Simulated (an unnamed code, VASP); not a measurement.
**Sc2SnSe5 in VASP and in the unnamed code**

```xyz
8
Lattice="3.8793 0.0001 0.0000 -1.9395 3.3598 0.0060 0.0011 0.0312 17.5407" Properties=species:S:1:pos:R:3 pbc="T T T"
Sc    1.9128    1.1575    6.9873
Sc   -0.0268    2.2708   10.5607
Sn    0.0457   -0.0311    0.0005
Se    1.9853    1.0863    1.5938
Se    0.0468    2.2429   15.9541
Se   -0.0268    2.2799    5.6422
Se    1.9128    1.1484   11.9029
Se   -0.0268    0.0343    8.7690
```

Change from the starting cell: cell x1, atoms moved at random (sigma 0.1 Å) and cell strained at random (1.5 %), then relaxed without symmetry.

Alike in both runs: functional PBE; k mesh 6 × 6 × 1; occupations gaussian, width 0.1 eV; no spin polarisation.

The unnamed code relaxed the structure, and its values are those at the end. VASP's run is a single point on that final structure, the one shown.

```csv
,VASP,unnamed code
version,VASP 6.6.1,unnamed code
potentials or method,"VASP PAW PBE potentials, release 64 (Sc_sv, Sn_d, Se)","scalar-relativistic, plane waves, PAW"
plane-wave cutoff (eV),520,420
valence electrons in the cell,66,116
```

```csv
,VASP,unnamed code,unnamed code less VASP
gap on the k mesh at the Fermi level (eV),0.79,0.80,+0.003
least direct gap on the mesh (eV),1.09,1.09,+0.003
pressure (GPa),0.1,0.0,-0.12
rms of the force components (eV/Å),0.013,0.006,-0.0075
```

VASP's potentials hold 66 valence electrons a cell and the unnamed code's 116, so a difference there can come from the potentials and not from the codes.

Cost of the runs:

|  | VASP | unnamed code |
| --- | --- | --- |
| wall time | not given | 116 s |
| run on | 1 core | 1 thread |
| processor | AMD EPYC 9R45 (Zen 5) | Intel Xeon 6975P-C (Granite Rapids) |
| launch command | `mpirun -np 1 vasp_std > vasp.out` | `dft run input.yaml --threads 1 --pin off --max-ram 2560MiB --backend cpu --events-out ev --progress --plain --runs-dir out` |

Each time is that of a single run on a host shared with other jobs, which can slow it. The unnamed code's time covers its whole relaxation, of 7 steps. The unnamed code was a development build.
